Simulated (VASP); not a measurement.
## V: single point with PBE

The system is V.

```
V
1.0
     3.04000    0.00000    0.00000
     0.00000    3.04000    0.00000
     0.00000    0.00000    3.04000
V
2
Direct
  0.00000 0.00000 0.00000
  0.50000 0.50000 0.50000
```

```json
{
  "Program": "VASP 6.6.1",
  "Task": "single point",
  "Functional": "PBE",
  "Potentials or basis": "VASP PAW PBE potentials, release 64 (V_sv)",
  "Cutoff": "500 eV",
  "k mesh": "10 × 10 × 10",
  "Occupations": "fermi-dirac, width 0.1 eV",
  "Spin": "collinear spin, antiferromagnetic start",
  "Starting moments": "[2.0, -2.0] μB"
}
```

```yaml
Pressure: -6.7 GPa
Band_gap_on_the_k_mesh: zero (filled and empty bands overlap)
Net_moment: 0.00 μB per cell
Valence_electrons_inside_the_program's_atomic_spheres: V 11.58
```

Levels at points of the mesh, in eV from the Fermi level:
Spin up:
```
           k point  band 11  band 12  band 13  band 14  band 15  band 16
(0.00, 0.00, 0.00)    -2.82     0.38     0.38     0.38     2.29     2.29
(0.50, 0.00, 0.00)    -0.51    -0.51     0.79     0.79     0.79     0.79
(0.50, 0.50, 0.00)    -1.07    -1.07     1.48     1.48     2.28     2.28
(0.50, 0.50, 0.50)    -1.10    -1.09    -1.09    -1.09     2.68     2.68
```
Spin down:
```csv
k point,band 9,band 10,band 11,band 12,band 13,band 14,band 15,band 16,band 17,band 18
"(0.00, 0.00, 0.00)",-6.51,-2.82,-2.82,0.38,0.38,0.38,2.29,2.29,3.50,3.50
"(0.50, 0.00, 0.00)",-2.90,-2.90,-0.51,-0.51,0.79,0.79,0.79,0.79,1.85,1.85
"(0.50, 0.50, 0.00)",-3.05,-3.05,-1.07,-1.07,1.48,1.48,2.28,2.28,2.62,2.62
"(0.50, 0.50, 0.50)",-1.10,-1.10,-1.10,-1.09,-1.09,-1.09,2.68,2.68,2.68,2.68
```

Wall time 46 s on 1 thread of Intel Xeon 8481C, with other jobs on the host, peak memory 0.18 GiB.

Caveat: the cell stands under tension; the moments typed at the start vanished in this run.
